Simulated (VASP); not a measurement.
# Ge15W (F-43m) in VASP: single point with PBEsol+U

Aim: the single point of Ge15W with PBEsol+U.

Program: VASP 6.6.1. These are calculated values, not measurements. Logs are shortened: lines on timing, memory, paths and dates and some standing lists are left out, and cuts for length are marked.

**1. The cell of the first run**

It takes space group F-43m (No. 216, cubic). Conventional cell: a = 11.315 Å, b = 11.315 Å, c = 11.315 Å, α = 90.00°, β = 90.00°, γ = 90.00°. W (site symmetry -43m) has 4 Ge at 2.47 Å within 3.3 Å. Ge (site symmetry 2mm) has 4 Ge at 2.44 to 2.45 Å within 3.2 Å. Ge (site symmetry -43m) has 4 Ge at 2.45 Å within 3.2 Å. Within 3.2 Å of Ge (site symmetry 3m) lie 3 Ge at 2.44 Å and 1 W at 2.47 Å. Ge (site symmetry 3m) has 4 Ge at 2.45 Å within 3.2 Å.

**2. Single point, PBEsol+U, collinear spin, zero start**

INCAR reads:

```
  ALGO = Normal
  EDIFF = 1E-7
  ENCUT = 520
  GGA = PS
  ISIF = 2
  ISMEAR = 0
  ISPIN = 2
  LASPH = True
  LCHARG = False
  LDAU = True
  LDAUJ = 0 0
  LDAUL = 2 -1
  LDAUPRINT = 1
  LDAUTYPE = 2
  LDAUU = 4 0
  LMAXMIX = 4
  LORBIT = 11
  LREAL = Auto
  LWAVE = False
  MAGMOM = 0 0 0 0 0 0 0 0 0 0 0 0 0 0 0 0
  NBANDS = 130
  NELM = 150
  NUPDOWN = 0.0
  PREC = Accurate
  SIGMA = 0.05
```

KPOINTS reads:

```
k-points
0
Gamma
  3 3 3
```

POSCAR reads:

```
Ge15W
1.0
    0.0000000000      5.6575400000      5.6575400000
    5.6575400000      0.0000000000      5.6575400000
    5.6575400000      5.6575400000      0.0000000000
W Ge
1 15
Direct
    1.0000000000      0.0000000000      0.0000000000
    0.9994882437      0.9994882437      0.5005117563
    0.9994882437      0.5005117563      0.9994882437
    0.9994882437      0.5005117563      0.5005117563
    0.5005117563      0.9994882437      0.9994882437
    0.5005117563      0.9994882437      0.5005117563
    0.5005117563      0.5005117563      0.9994882437
    0.5000000000      0.5000000000      0.5000000000
    0.1262845516      0.1262845516      0.1262845516
    0.1262845516      0.1262845516      0.6211463453
    0.1262845516      0.6211463453      0.1262845516
    0.1253257359      0.6248914214      0.6248914214
    0.6211463453      0.1262845516      0.1262845516
    0.6248914214      0.1253257359      0.6248914214
    0.6248914214      0.6248914214      0.1253257359
    0.6248914214      0.6248914214      0.6248914214
```

Potentials or basis: VASP PAW PBE potentials, release 64 (W_sv, Ge_d).

On the command line:

```bash
> cat potpaw_PBE.64/W_sv/POTCAR potpaw_PBE.64/Ge_d/POTCAR > POTCAR
> mpirun -np 1 vasp_std > vasp.out
```

OUTCAR:

```text
EDIFF = 1E-7
   ENCUT = 520
   GGA = PS
   ISIF = 2
   ISMEAR = 0
   ISPIN = 2
   LASPH = True
   LORBIT = 11
   LREAL = Auto
   NELM = 150
   NUPDOWN = 0.0
   PREC = Accurate

 ion  position               nearest neighbor table
   1  0.000  0.000  0.000-  10 2.47  11 2.47  13 2.47   9 2.47
   2  0.999  0.999  0.501-   9 2.44  10 2.44  12 2.45  14 2.45
   3  0.999  0.501  0.999-   9 2.44  11 2.44  12 2.45  15 2.45
   4  0.999  0.501  0.501-  10 2.44  11 2.44  16 2.45  12 2.45
   5  0.501  0.999  0.999-   9 2.44  13 2.44  14 2.45  15 2.45
   6  0.501  0.999  0.501-  10 2.44  13 2.44  16 2.45  14 2.45
[... 8 lines left out ...]
  15  0.625  0.625  0.125-   3 2.45   5 2.45   7 2.45   8 2.45
  16  0.625  0.625  0.625-   4 2.45   6 2.45   7 2.45   8 2.45

  LATTYP: Found a face centered cubic cell.
 ALAT       =    11.3150800000

  Lattice vectors:

 A1 = (   0.0000000000,   5.6575400000,   5.6575400000)
 A2 = (   5.6575400000,   0.0000000000,   5.6575400000)
 A3 = (   5.6575400000,   5.6575400000,   0.0000000000)

Analysis of symmetry for initial positions (statically):
=====================================================================
 Subroutine PRICEL returns:
 Original cell was already a primitive cell.

 Routine SETGRP: Setting up the symmetry group for a
 face centered cubic supercell.

 Subroutine GETGRP returns: Found 24 space group operations
 (whereof 24 operations were pure point group operations)
 out of a pool of 48 trial point group operations.

The static configuration has the point symmetry T_d .

Analysis of symmetry for dynamics (positions and initial velocities):
=====================================================================
 Subroutine PRICEL returns:
 Original cell was already a primitive cell.

 Routine SETGRP: Setting up the symmetry group for a
 face centered cubic supercell.

 Subroutine GETGRP returns: Found 24 space group operations
 (whereof 24 operations were pure point group operations)
 out of a pool of 48 trial point group operations.

The dynamic configuration has the point symmetry T_d .

Analysis of structural, dynamic, and magnetic symmetry:
=====================================================================
 Subroutine PRICEL returns:
 Original cell was already a primitive cell.

 Routine SETGRP: Setting up the symmetry group for a
 face centered cubic supercell.

 Subroutine GETGRP returns: Found 24 space group operations
 (whereof 24 operations were pure point group operations)
 out of a pool of 48 trial point group operations.

The overall configuration has the point symmetry T_d .

 Subroutine INISYM returns: Found 24 space group operations
 (whereof 24 operations are pure point group operations),
 and found     1 'primitive' translations

----------------------------------------------------------------------------------------

                                     Primitive cell

  volume of cell :     362.1704

  direct lattice vectors                    reciprocal lattice vectors
     0.000000000  5.657540000  5.657540000    -0.088377634  0.088377634  0.088377634
     5.657540000  0.000000000  5.657540000     0.088377634 -0.088377634  0.088377634
     5.657540000  5.657540000  0.000000000     0.088377634  0.088377634 -0.088377634

  length of vectors
     8.000969798  8.000969798  8.000969798     0.153074553  0.153074553  0.153074553

  position of ions in fractional coordinates (direct lattice)
     0.000000000  0.000000000  0.000000000
     0.999488244  0.999488244  0.500511756
     0.999488244  0.500511756  0.999488244
     0.999488244  0.500511756  0.500511756
     0.500511756  0.999488244  0.999488244
     0.500511756  0.999488244  0.500511756
[... 8 lines left out ...]
     0.624891421  0.624891421  0.125325736
     0.624891421  0.624891421  0.624891421

  ion indices of the primitive-cell ions
   primitive index   ion index
                 1           1
                 2           2
                 3           3
                 4           4
[... 66 lines left out ...]
   NSW    =      0    number of steps for IOM
   IBRION =     -1    ionic relax: 0-MD 1-quasi-New 2-CG
   NFREE  =      0    steps in history (QN), initial steepest desc. (CG)
   ISIF   =      2    stress and relaxation
   ISYM   =      2    0-nonsym 1-usesym 2-fastsym
   POTIM  = 0.5000    time-step for ionic-motion
   TEBEG  =    0.0;   TEEND  =   0.0 temperature during run
   PSTRESS=    0.0 pullay stress
   NELECT =     224.0000    total number of electrons
   NUPDOWN=       0.0000    fix difference up-down
   EMIN   =  10.00;   EMAX   =-10.00  energy-range for DOS
   EFERMI =   0.00;   METHOD = LEGACY
   ISMEAR =     0;   SIGMA  =   0.05  broadening in eV -4-tet -1-fermi 0-gaus
   EFERMI_NEDOS =   21; number of points for ismear=-14 and -15
   IALGO  =     38    algorithm
   IMIX   =      4    mixing-type and parameters
     AMIX     =   0.40;   BMIX     =  1.00
     AMIX_MAG =   1.60;   BMIX_MAG =  1.00
  volume/ion in A,a.u.               =      22.64       152.75
  Fermi-wavevector in a.u.,A,eV,Ry     =   1.394825  2.635838 26.470653  1.945538
  Thomas-Fermi vector in A             =   2.518337
   LORBIT       =     11    0 simple, 1 ext, 2 COOP (PROOUT), +10 PAW based schemes
 LDA+U is selected, type is set to LDAUTYPE =  2
   angular momentum for each species LDAUL =     2   -1
   U (eV)           for each species LDAUU =   4.0  0.0
   J (eV)           for each species LDAUJ =   0.0  0.0
   GGA     = PS    functional components
   LHFCALC =     F    Hartree Fock is set to
   AEXX    =    0.0000 exact exchange contribution
   IVDW    =     0    specifies the selected vdW correction
   LEPSILON=     F    determine dielectric tensor
   LRPA    =     F    only Hartree local field effects (RPA)
 spin polarized calculation
 Gauss-broadening in eV      SIGMA  =   0.05
  energy-cutoff  :      520.00
  volume of cell :      362.17
 maximum number of plane-waves:      9765
   NGX = 29   NGY = 29   NGZ = 29

 number of electron     224.0000128 magnetization      -0.0000000

atom =   1  type =  1  l = 2

 onsite density matrix

spin component  1

  0.3791 -0.0000  0.0000 -0.0000  0.0000
 -0.0000  0.3791 -0.0000 -0.0000  0.0000
  0.0000 -0.0000  0.2786 -0.0000 -0.0000
 -0.0000 -0.0000 -0.0000  0.3791 -0.0000
  0.0000  0.0000 -0.0000 -0.0000  0.2786

spin component  2

  0.3791 -0.0000  0.0000 -0.0000 -0.0000
 -0.0000  0.3791 -0.0000 -0.0000  0.0000
  0.0000 -0.0000  0.2786 -0.0000 -0.0000
 -0.0000 -0.0000 -0.0000  0.3791 -0.0000
 -0.0000  0.0000 -0.0000 -0.0000  0.2786

 occupancies and eigenvectors

  o =  0.2786  v =  0.0000 -0.0000  0.9977 -0.0000  0.0682  0.0000  0.0000  0.0000  0.0000  0.0000      0.0000  0.0000  0.0000  0.0000  0.0000  0.0000  0.0000  0.0000  0.0000  0.0000
  o =  0.2786  v =  0.0000  0.0000 -0.0682 -0.0000  0.9977  0.0000  0.0000  0.0000  0.0000  0.0000      0.0000  0.0000  0.0000  0.0000  0.0000  0.0000  0.0000  0.0000  0.0000  0.0000
  o =  0.2786  v =  0.0000  0.0000  0.0000  0.0000  0.0000  0.0000  0.0000 -0.9935  0.0000 -0.1139      0.0000  0.0000  0.0000  0.0000  0.0000  0.0000  0.0000  0.0000  0.0000  0.0000
  o =  0.2786  v =  0.0000  0.0000  0.0000  0.0000  0.0000  0.0000  0.0000 -0.1139 -0.0000  0.9935      0.0000  0.0000  0.0000  0.0000  0.0000  0.0000  0.0000  0.0000  0.0000  0.0000
  o =  0.3791  v =  0.0000  0.0000  0.0000  0.0000  0.0000  1.0000  0.0000  0.0000  0.0000  0.0000      0.0000  0.0000  0.0000  0.0000  0.0000  0.0000  0.0000  0.0000  0.0000  0.0000
  o =  0.3791  v =  0.0000  0.0000  0.0000  0.0000  0.0000  0.0000  0.9042 -0.0000 -0.4272 -0.0000      0.0000  0.0000  0.0000  0.0000  0.0000  0.0000  0.0000  0.0000  0.0000  0.0000
  o =  0.3791  v =  0.0000  0.0000  0.0000  0.0000  0.0000  0.0000 -0.4272 -0.0000 -0.9042 -0.0000      0.0000  0.0000  0.0000  0.0000  0.0000  0.0000  0.0000  0.0000  0.0000  0.0000
  o =  0.3791  v =  1.0000  0.0000  0.0000  0.0000  0.0000  0.0000  0.0000  0.0000  0.0000  0.0000      0.0000  0.0000  0.0000  0.0000  0.0000  0.0000  0.0000  0.0000  0.0000  0.0000
  o =  0.3791  v =  0.0000  0.9943  0.0000 -0.1063 -0.0000  0.0000  0.0000  0.0000  0.0000  0.0000      0.0000  0.0000  0.0000  0.0000  0.0000  0.0000  0.0000  0.0000  0.0000  0.0000
  o =  0.3791  v =  0.0000  0.1063  0.0000  0.9943  0.0000  0.0000  0.0000  0.0000  0.0000  0.0000      0.0000  0.0000  0.0000  0.0000  0.0000  0.0000  0.0000  0.0000  0.0000  0.0000

 number of electron     224.0000128 magnetization       0.0000000

 Free energy of the ion-electron system (eV)
  ---------------------------------------------------
  ext. energy  EPLUGINS =         0.00000000
  ---------------------------------------------------
  free energy    TOTEN  =       -79.14150429 eV

  energy without entropy =      -79.12496856  energy(sigma->0) =      -79.13323642

 E-fermi :   4.7809     XC(G=0): -10.2303

 val. band max:        4.6556699491   @ k =  -0.3333   0.3333   0.0000
 cond. band min:       4.7864704719   @ k =   0.3333   0.0000   0.0000
 fundamental gap:      0.1308005228
 Fermi energy:         4.7809228586

 spin component 1

 k-point     1 :       0.0000    0.0000    0.0000
  band No.  band energies     occupation
      1     -69.5928      1.00000
      2     -33.8076      1.00000
      3     -33.8076      1.00000
      4     -33.8076      1.00000
      5     -19.8665      1.00000
      6     -19.8665      1.00000
[... 497 lines left out ...]
    123       8.0767      0.00000
    124       8.1497      0.00000
 Fermi energy:         4.7809240579

 spin component 2

 k-point     1 :       0.0000    0.0000    0.0000
  band No.  band energies     occupation
      1     -69.5928      1.00000
      2     -33.8076      1.00000
      3     -33.8076      1.00000
      4     -33.8076      1.00000
      5     -19.8665      1.00000
      6     -19.8665      1.00000
[... 497 lines left out ...]
    123       8.0767      0.00000
    124       8.1497      0.00000
 [bands above 124 left out]

------------------------ aborting loop because EDIFF is reached ----------------------------------------

  FORCE on cell =-STRESS in cart. coord.  units (eV):
  Direction    XX          YY          ZZ          XY          YZ          ZX
  --------------------------------------------------------------------------------------
  -------------------------------------------------------------------------------------
  Total        2.1547473      2.1547473      2.1547473      0.0000000      0.0000000     -0.0000000
  in kB        9.5322196      9.5322196      9.5322196      0.0000000      0.0000000     -0.0000000
  external PRESSURE =       9.5322196 kB  Pullay stress =       0.0000000 kB

 VOLUME and BASIS-vectors are now :
 -----------------------------------------------------------------------------
  energy-cutoff  :      520.00
  volume of cell :      362.17
      direct lattice vectors                 reciprocal lattice vectors
     0.000000000  5.657540000  5.657540000    -0.088377634  0.088377634  0.088377634
     5.657540000  0.000000000  5.657540000     0.088377634 -0.088377634  0.088377634
     5.657540000  5.657540000  0.000000000     0.088377634  0.088377634 -0.088377634

 POSITION                                       TOTAL-FORCE (eV/Angst)
 -----------------------------------------------------------------------------------
      0.00000      0.00000      0.00000        -0.000000     -0.000000     -0.000000
      8.48631      8.48631     11.30929        -0.000000     -0.000000     -0.143406
      8.48631     11.30929      8.48631        -0.000000     -0.143406     -0.000000
      5.66333      8.48631      8.48631         0.143406     -0.000000     -0.000000
     11.30929      8.48631      8.48631        -0.143406     -0.000000     -0.000000
      8.48631      5.66333      8.48631        -0.000000      0.143406     -0.000000
[... 8 lines left out ...]
      4.24438      4.24438      7.07070         0.020805      0.020805     -0.020805
      7.07070      7.07070      7.07070        -0.020805     -0.020805     -0.020805
 -----------------------------------------------------------------------------------
    total drift:                                0.000001      0.000001      0.000001

  FREE ENERGIE OF THE ION-ELECTRON SYSTEM (eV)
  ---------------------------------------------------
  free  energy   TOTEN  =       -79.1415042923 eV

  energy  without entropy=      -79.1249685564  energy(sigma->0) =      -79.13323642

 total charge

# of ion       s       p       d       tot
------------------------------------------
    1        2.427   6.148   3.342  11.918
    2        1.135   1.241  10.026  12.402
    3        1.135   1.241  10.026  12.402
    4        1.135   1.241  10.026  12.402
    5        1.135   1.241  10.026  12.402
    6        1.135   1.241  10.026  12.402
[... 8 lines left out ...]
   15        1.121   1.265  10.025  12.411
   16        1.121   1.265  10.025  12.411
--------------------------------------------------
tot         19.377  25.176 153.760 198.312

 magnetization (x)

# of ion       s       p       d       tot
------------------------------------------
    1       -0.000  -0.000   0.000   0.000
    2        0.000   0.000   0.000   0.000
    3        0.000   0.000   0.000   0.000
    4        0.000   0.000   0.000   0.000
    5        0.000   0.000   0.000   0.000
    6        0.000   0.000   0.000   0.000
[... 8 lines left out ...]
   15        0.000  -0.000  -0.000  -0.000
   16        0.000  -0.000  -0.000  -0.000
--------------------------------------------------
tot         -0.000  -0.000   0.000   0.000
```

It took 19 min on 1 thread of Intel Xeon (Emerald Rapids), shared host; peak memory 0.79 GiB.

What came out:

| Quantity | Value |
| --- | --- |
| Free energy | -79.1415 eV |
| Pressure | 1.0 GPa |
| Largest force | 0.457 eV/Å |
| Net moment | 0.00 μB per cell |
| Valence electrons inside the program's atomic spheres | W 11.92; Ge 12.40, 12.41, 12.48 (each value once) |

Forces on the atoms (eV/Å):
```
W    0.000  0.000  0.000
Ge   0.000  0.000 -0.143
Ge   0.000 -0.143  0.000
Ge   0.143  0.000  0.000
Ge  -0.143  0.000  0.000
Ge   0.000  0.143  0.000
Ge   0.000  0.000  0.143
Ge   0.000  0.000  0.000
Ge  -0.264 -0.264 -0.264
Ge   0.264  0.264 -0.264
Ge   0.264 -0.264  0.264
Ge  -0.021  0.021  0.021
Ge  -0.264  0.264  0.264
Ge   0.021 -0.021  0.021
Ge   0.021  0.021 -0.021
Ge  -0.021 -0.021 -0.021
```

Eigenvalues of the final occupation matrices:
| site | spin | trace | eigenvalues |
| --- | --- | --- | --- |
| site 1 d | 1 | 1.69 | 0.28 0.28 0.38 0.38 0.38 |
| site 1 d | 2 | 1.69 | 0.28 0.28 0.38 0.38 0.38 |

Caveat: the PAW data sets were made with another functional, which shifts forces and pressure a little; spin-orbit coupling is left out, which moves the levels of the heavy elements; the total moment is fixed, so each spin has its own Fermi level; the U is typed as a test and isn't derived for this compound.
